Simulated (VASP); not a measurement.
# PbS in VASP: dielectric tensor with LDA

Aim: the dielectric tensor of PbS with LDA.

All numbers are computed with VASP 6.6.1; they aren't measurements. Logs are shortened: lines on timing, memory, paths and dates and some standing lists are left out, and cuts for length are marked.

### Step 1. The cell of the first run

The cell holds a slab with vacuum, 4 atoms: a = 11.298 Å, b = 4.250 Å, c = 4.250 Å, α = 89.97°, β = 90.00°, γ = 90.00°.

### Step 2. Dielectric tensor, LDA

Contents of INCAR:

```
SYSTEM = PbS
ALGO = Normal ; EDIFF = 1E-8
ENCUT = 520 ; ISIF = 2
ISMEAR = 0 ; LASPH = .TRUE.
LCHARG = .FALSE. ; LEPSILON = .TRUE.
LREAL = .FALSE. ; LWAVE = .FALSE.
NELM = 100 ; PREC = Accurate
SIGMA = 0.01
```

Contents of KPOINTS:

```
k-points
0
G
  2 4 4
  0 0 0
```

Contents of POSCAR:

```
PbS
1.0
   11.2982770800      0.0000000000      0.0000000000
    0.0000000000      3.0043750300      3.0061807900
    0.0000000000     -3.0043750300      3.0061807900
Pb S
2 2
Direct
    0.6245814000      0.2566380300      0.7566380300
    0.3754186000      0.7566380300      0.2566380300
    0.6136752500      0.7643619700      0.2643619700
    0.3863247500      0.2643619700      0.7643619700
```

Potentials or basis: VASP PAW LDA potentials, release 64 (Pb_d, S).

Command:

```
$ cat potpaw_LDA.64/Pb_d/POTCAR potpaw_LDA.64/S/POTCAR > POTCAR
$ mpirun -np 1 vasp_std > vasp.out
```

OUTCAR:

```text
SYSTEM = PbS
   EDIFF = 1E-8
   ENCUT = 520
   ISIF = 2
   ISMEAR = 0
   LASPH = .TRUE.
   LEPSILON = .TRUE.
   LREAL = .FALSE.
   NELM = 100
   PREC = Accurate

 ion  position               nearest neighbor table
   1  0.625  0.257  0.757-   4 2.69   3 2.96   3 3.01   3 3.01   3 3.06   2 4.12   2 4.12   2 4.12
                             2 4.12
   2  0.375  0.757  0.257-   3 2.69   4 2.96   4 3.01   4 3.01   4 3.06   1 4.12   1 4.12   1 4.12
                             1 4.12
   3  0.614  0.764  0.264-   2 2.69   1 2.96   1 3.01   1 3.01   1 3.06
   4  0.386  0.264  0.764-   1 2.69   2 2.96   2 3.01   2 3.01   2 3.06

  LATTYP: Found a base centered orthorhombic cell.
 ALAT       =     6.0087500600
 B/A-ratio  =     1.0006010435
 C/A-ratio  =     1.8803040511

  Lattice vectors:

 A1 = (   0.0000000000,   3.0043750300,  -3.0061807900)
 A2 = (   0.0000000000,   3.0043750300,   3.0061807900)
 A3 = (  11.2982770800,   0.0000000000,   0.0000000000)

Analysis of symmetry for initial positions (statically):
=====================================================================
 Subroutine PRICEL returns:
 Original cell was already a primitive cell.

 Routine SETGRP: Setting up the symmetry group for a
 base centered orthorhombic supercell.

 Subroutine GETGRP returns: Found  4 space group operations
 (whereof  2 operations were pure point group operations)
 out of a pool of  8 trial point group operations.

The static configuration has the point symmetry C_2 .
 The point group associated with its full space group is C_2v.

Analysis of symmetry for dynamics (positions and initial velocities):
=====================================================================
 Subroutine PRICEL returns:
 Original cell was already a primitive cell.

 Routine SETGRP: Setting up the symmetry group for a
 base centered orthorhombic supercell.

 Subroutine GETGRP returns: Found  4 space group operations
 (whereof  2 operations were pure point group operations)
 out of a pool of  8 trial point group operations.

The dynamic configuration has the point symmetry C_2 .
 The point group associated with its full space group is C_2v.

 Subroutine INISYM returns: Found  4 space group operations
 (whereof  2 operations are pure point group operations),
 and found     1 'primitive' translations

----------------------------------------------------------------------------------------

                                     Primitive cell

  volume of cell :     204.0852

  direct lattice vectors                    reciprocal lattice vectors
    11.298277080  0.000000000  0.000000000     0.088509070  0.000000000  0.000000000
     0.000000000  3.004375030  3.006180790     0.000000000  0.166423963  0.166323995
     0.000000000 -3.004375030  3.006180790     0.000000000 -0.166423963  0.166323995

  length of vectors
    11.298277080  4.250104971  4.250104971     0.088509070  0.235288349  0.235288349

  position of ions in fractional coordinates (direct lattice)
     0.624581400  0.256638030  0.756638030
     0.375418600  0.756638030  0.256638030
     0.613675250  0.764361970  0.264361970
     0.386324750  0.264361970  0.764361970

  ion indices of the primitive-cell ions
   primitive index   ion index
                 1           1
                 2           2
                 3           3
                 4           4

----------------------------------------------------------------------------------------

 KPOINTS: k-points

Automatic generation of k-mesh.
 Grid dimensions read from file:
 generate k-points for:    2    4    4

 Generating k-lattice:

  Cartesian coordinates                     Fractional coordinates (reciprocal lattice)
     0.044254535  0.000000000  0.000000000     0.500000000  0.000000000  0.000000000
     0.000000000  0.041605991  0.041580999     0.000000000  0.250000000 -0.000000000
     0.000000000 -0.041605991  0.041580999     0.000000000 -0.000000000  0.250000000

  Length of vectors
     0.044254535  0.058822087  0.058822087

  Shift w.r.t. Gamma in fractional coordinates (k-lattice)
     0.000000000  0.000000000  0.000000000

 Subroutine IBZKPT returns following result:
 ===========================================

 Found     14 irreducible k-points:

 Following reciprocal coordinates:
            Coordinates               Weight
  0.000000  0.000000  0.000000      1.000000
  0.500000  0.000000  0.000000      1.000000
  0.000000  0.250000  0.000000      4.000000
  0.500000  0.250000  0.000000      4.000000
  0.000000  0.500000  0.000000      2.000000
  0.500000  0.500000  0.000000      2.000000
  0.000000  0.250000  0.250000      2.000000
[... 24 lines left out ...]
   NELM   =    100;   NELMIN=  2; NELMDL= -5     # of ELM steps
   EDIFF  = 0.1E-07   stopping-criterion for ELM
   LREAL  =      F    real-space projection
   EDIFFG = 0.1E-06   stopping-criterion for IOM
   NSW    =      0    number of steps for IOM
   IBRION =     -1    ionic relax: 0-MD 1-quasi-New 2-CG
   NFREE  =      0    steps in history (QN), initial steepest desc. (CG)
   ISIF   =      2    stress and relaxation
   ISYM   =      2    0-nonsym 1-usesym 2-fastsym
   POTIM  = 0.5000    time-step for ionic-motion
   TEBEG  =    0.0;   TEEND  =   0.0 temperature during run
   PSTRESS=    0.0 pullay stress
   NELECT =      40.0000    total number of electrons
   NUPDOWN=      -1.0000    fix difference up-down
   EMIN   =  10.00;   EMAX   =-10.00  energy-range for DOS
   EFERMI =   0.00;   METHOD = LEGACY
   ISMEAR =     0;   SIGMA  =   0.01  broadening in eV -4-tet -1-fermi 0-gaus
   EFERMI_NEDOS =   21; number of points for ismear=-14 and -15
   IALGO  =     38    algorithm
   IMIX   =      4    mixing-type and parameters
     AMIX     =   0.40;   BMIX     =  1.00
     AMIX_MAG =   1.60;   BMIX_MAG =  1.00
  volume/ion in A,a.u.               =      51.02       344.31
  Fermi-wavevector in a.u.,A,eV,Ry     =   0.950950  1.797035 12.303828  0.904306
  Thomas-Fermi vector in A             =   2.079375
   LORBIT       =      0    0 simple, 1 ext, 2 COOP (PROOUT), +10 PAW based schemes
   GGA     = CA    functional components
   LHFCALC =     F    Hartree Fock is set to
   AEXX    =    0.0000 exact exchange contribution
   IVDW    =     0    specifies the selected vdW correction
   LEPSILON=     T    determine dielectric tensor
   LRPA    =     F    only Hartree local field effects (RPA)
 non-spin polarized calculation
 Gauss-broadening in eV      SIGMA  =   0.01
  energy-cutoff  :      520.00
  volume of cell :      204.09
 maximum number of plane-waves:      5520
   NGX = 43   NGY = 15   NGZ = 15

--------------------------------------- Ionic step        1  -------------------------------------------

 number of electron      39.9999997 magnetization

 E-fermi :  -0.0329     XC(G=0):  -6.0596

 val. band max:       -0.0821760770   @ k =   0.0000   0.5000   0.0000
 cond. band min:       1.8790552285   @ k =   0.5000   0.5000   0.0000
 fundamental gap:      1.9612313055
 Fermi energy:        -0.0329304618

 k-point     1 :       0.0000    0.0000    0.0000
  band No.  band energies     occupation
      1     -16.1506      2.00000
      2     -16.0473      2.00000
      3     -16.0326      2.00000
      4     -16.0294      2.00000
      5     -16.0152      2.00000
      6     -16.0096      2.00000
[... 367 lines left out ...]
     23       5.1154      0.00000
     24       5.1181      0.00000

  FORCE on cell =-STRESS in cart. coord.  units (eV):
  Direction    XX          YY          ZZ          XY          YZ          ZX
  --------------------------------------------------------------------------------------
  -------------------------------------------------------------------------------------
  Total       -2.0574909     -3.0458964     -3.0412959      0.0000000      0.0000000      0.0000000
  in kB      -16.1523997    -23.9119094    -23.8757925      0.0000000      0.0000000      0.0000000
  external PRESSURE =     -21.3133672 kB  Pullay stress =       0.0000000 kB

 VOLUME and BASIS-vectors are now :
 -----------------------------------------------------------------------------
  energy-cutoff  :      520.00
  volume of cell :      204.09
      direct lattice vectors                 reciprocal lattice vectors
    11.298277080  0.000000000  0.000000000     0.088509070  0.000000000  0.000000000
     0.000000000  3.004375030  3.006180790     0.000000000  0.166423963  0.166323995
     0.000000000 -3.004375030  3.006180790     0.000000000 -0.166423963  0.166323995

 POSITION                                       TOTAL-FORCE (eV/Angst)
 -----------------------------------------------------------------------------------
      7.05669     -1.50219      3.04609        -0.406212      0.000000     -0.014496
      4.24158      1.50219      3.04609         0.406212      0.000000     -0.014496
      6.93347      1.50219      3.09253        -0.336987      0.000000      0.014496
      4.36480     -1.50219      3.09253         0.336987      0.000000      0.014496
 -----------------------------------------------------------------------------------
    total drift:                                0.000000     -0.000001     -0.000527

  FREE ENERGIE OF THE ION-ELECTRON SYSTEM (eV)
  ---------------------------------------------------
  free  energy   TOTEN  =       -19.3740449713 eV

  energy  without entropy=      -19.3740449713  energy(sigma->0) =      -19.37404497

 HEAD OF MICROSCOPIC STATIC DIELECTRIC TENSOR (INDEPENDENT PARTICLE, excluding Hartree and local field effects)
 ------------------------------------------------------
           4.710412     0.000000     0.000000
           0.000000     8.489087     0.000000
           0.000000     0.000000     8.443057
 ------------------------------------------------------

 Free energy of the ion-electron system (eV)
  ---------------------------------------------------
  ---------------------------------------------------
  free energy    TOTEN  =        -0.54570901 eV

  energy without entropy =       -0.54570901

------------------------ aborting loop because EDIFF is reached ----------------------------------------

--------------------------------------- Ionic step        2  -------------------------------------------

------------------------ aborting loop because EDIFF is reached ----------------------------------------

--------------------------------------- Ionic step        3  -------------------------------------------

 Free energy of the ion-electron system (eV)
  ---------------------------------------------------
  ---------------------------------------------------
  free energy    TOTEN  =        -4.15350780 eV

  energy without entropy =       -4.15350780

------------------------ aborting loop because EDIFF is reached ----------------------------------------

 PIEZOELECTRIC TENSOR FIELD DIRECTION 3  (e Angst)
 -----------------------------------------------------------------------------
    -0.39967  0.00000  0.00000           (  0.00179  0.00000  0.00000)
     0.00000 -0.44707  0.00000           (  0.00000  0.00467  0.00000)
     0.00000  0.00000  1.07757           (  0.00000  0.00000  0.03473)

 PIEZOELECTRIC TENSOR FIELD DIRECTION 3  (C/m^2)
 -----------------------------------------------------------------------------
    -0.03138  0.00000  0.00000
     0.00000 -0.03510  0.00000
     0.00000  0.00000  0.08460

 MACROSCOPIC STATIC DIELECTRIC TENSOR (including local field effects in DFT)
 ------------------------------------------------------
           1.891060     0.000000     0.000000
           0.000000     8.070516     0.000000
           0.000000     0.000000     8.020323
 ------------------------------------------------------

 PIEZOELECTRIC TENSOR (including local field effects)  for field in x, y, z        (e  Angst)
          XX          YY          ZZ          XY          YZ          ZX
  --------------------------------------------------------------------------------
  x     0.00000     0.00000     0.00000     0.00000     0.00000    -0.13770
  y     0.00000     0.00000     0.00000     0.00000    -0.56751     0.00000
  z    -0.39967    -0.44707     1.07757     0.00000     0.00000     0.00000

 PIEZOELECTRIC TENSOR (including local field effects)  for field in x, y, z        (C/m^2)
          XX          YY          ZZ          XY          YZ          ZX
  --------------------------------------------------------------------------------
  x     0.00000     0.00000     0.00000     0.00000     0.00000    -0.01081
  y     0.00000     0.00000     0.00000     0.00000    -0.04455     0.00000
  z    -0.03138    -0.03510     0.08460     0.00000     0.00000     0.00000

 BORN EFFECTIVE CHARGES (including local field effects) (in |e|, cummulative output)
 ---------------------------------------------------------------------------------
 ion    1
    1     0.50928     0.00000     0.00503
    2     0.00000     4.33758     0.00000
    3    -0.07725     0.00000     4.31683
 ion    2
    1     0.50928     0.00000    -0.00503
    2     0.00000     4.33758     0.00000
    3     0.07725     0.00000     4.31683
 ion    3
    1    -0.50928     0.00000    -0.01667
    2     0.00000    -4.33758     0.00000
    3    -0.07808     0.00000    -4.31683
 ion    4
    1    -0.50928     0.00000     0.01667
    2     0.00000    -4.33758     0.00000
    3     0.07808     0.00000    -4.31683
```

It took 14 min on 1 thread of Intel Xeon Platinum 8259CL at 2.50GHz (Skylake/Cascade Lake), shared host; peak memory 0.44 GiB.

Results:

```yaml
Band_gap_on_the_k_mesh: 1.96 eV
Electronic_dielectric_tensor_diagonal: 1.89, 8.07, 8.02
Born_charges_mean_of_the_diagonal: Pb +3.05; S -3.05 e
```

Electronic dielectric tensor:
```
1.89 0.00 0.00
0.00 8.07 0.00
0.00 0.00 8.02
```

Born effective charge tensors (e):
atom 1, Pb
```
 0.51  0.00  0.01
 0.00  4.34  0.00
-0.08  0.00  4.32
```
atom 2, Pb
```
 0.51  0.00 -0.01
 0.00  4.34  0.00
 0.08  0.00  4.32
```
atom 3, S
```
-0.51  0.00 -0.02
 0.00 -4.34  0.00
-0.08  0.00 -4.32
```
atom 4, S
```
-0.51  0.00  0.02
 0.00 -4.34  0.00
 0.08  0.00 -4.32
```

Caveat: there is no dipole correction, which matters where the two faces differ; spin-orbit coupling is left out, which moves the levels of the heavy elements.
